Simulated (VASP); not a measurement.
K2Be3Pd:

```
K Be Pd
1.0
     4.43303    0.00000    0.00000
    -2.21652    3.83912    0.00000
     0.00000    0.00000    7.14366
K Be Pd
2 3 1
Direct
  0.33333 0.66667 0.25864
  0.66667 0.33333 0.74136
  0.00000 0.00000 0.50000
  0.66667 0.33333 0.35706
  0.33333 0.66667 0.64294
  0.00000 0.00000 0.00000
```

The cell was generated, and may not be a known phase.

| Quantity | Value |
| --- | --- |
| Program | VASP 6.6.1 |
| Task | relaxation of cell and atoms |
| Functional | PBE |
| Potentials or basis | VASP PAW PBE potentials, release 64 (K_sv, Be, Pd) |
| Cutoff | 600 eV |
| k mesh | 6 × 6 × 4 |
| Occupations | gaussian, width 0.1 eV |
| Spin | no spin polarisation |

At the start: pressure 4.3 GPa; volume 20.26 Å³/atom.

Q: How do energy, volume and symmetry change on relaxing?

A: Over 23 steps the energy falls by 1044.2 meV/atom and the volume is 21.71 Å³/atom (+7.1 %); space group P-3m1 (No. 164, to 0.1 Å) before and after.

Step by step:
| step | energy change (eV) | largest force (eV/Å) | pressure (GPa) | volume (Å³) |
| --- | --- | --- | --- | --- |
| 1 | 0.0000 | 2.2576 | 4.32 | 121.58 |
| 2 | -0.7297 | 1.6151 | 0.64 | 131.43 |
| 3 | -1.2171 | 0.9748 | -3.36 | 151.21 |
| 4 | -1.7180 | 0.9965 | -3.08 | 142.55 |
| 5 | -2.4823 | 0.6318 | 0.96 | 118.54 |
| 6 | -2.6979 | 0.5656 | 1.05 | 119.87 |
| 7 | -2.9967 | 1.1516 | 2.78 | 122.94 |
| 8 | -3.1019 | 1.2054 | 2.54 | 124.98 |
| 9 | -3.3681 | 1.2733 | 1.88 | 130.84 |
| 10 | -3.6348 | 1.9985 | 0.48 | 141.52 |
| 11 | -4.1747 | 1.8322 | -0.44 | 146.21 |
| 12 | -5.0357 | 1.5500 | -2.46 | 157.08 |
| 13 | -5.3956 | 1.2259 | -1.03 | 147.99 |
| 14 | -5.6474 | 0.9177 | 2.58 | 132.74 |
| 15 | -5.9241 | 0.6890 | 1.12 | 135.24 |
| 16 | -6.0727 | 0.4313 | -1.00 | 139.02 |
| 17 | -6.1606 | 0.3845 | -0.70 | 134.93 |
| 18 | -6.2165 | 0.2755 | 0.30 | 127.41 |
| 19 | -6.2206 | 0.2999 | 0.03 | 129.10 |
| 20 | -6.2555 | 0.1243 | 0.21 | 128.49 |
| 21 | -6.2638 | 0.0443 | 0.36 | 128.02 |
| 22 | -6.2639 | 0.0392 | 0.37 | 127.99 |
| 23 | -6.2653 | 0.0130 | -0.19 | 130.27 |

Final structure:
```
K Be Pd
1.0
     3.72528    0.00000    0.00000
    -1.86264    3.22619    0.00000
     0.00000    0.00000   10.83900
K Be Pd
2 3 1
Direct
  0.33333 0.66667 0.22171
  0.66667 0.33333 0.77829
  0.00000 0.00000 0.50000
  0.66667 0.33333 0.49376
  0.33333 0.66667 0.50624
  0.00000 0.00000 0.00000
```

Caveat: a cell axis changed by over 15 % at a fixed basis, so the end point is rough.

Time and hardware: the PBE cell relaxation behind this (6 atoms in its input) took 63 min of wall time on one MPI rank of Intel Xeon 8259CL. Launch command: `mpirun -np 1 vasp_std > vasp.out`. The host was shared with other jobs, which can slow a run.
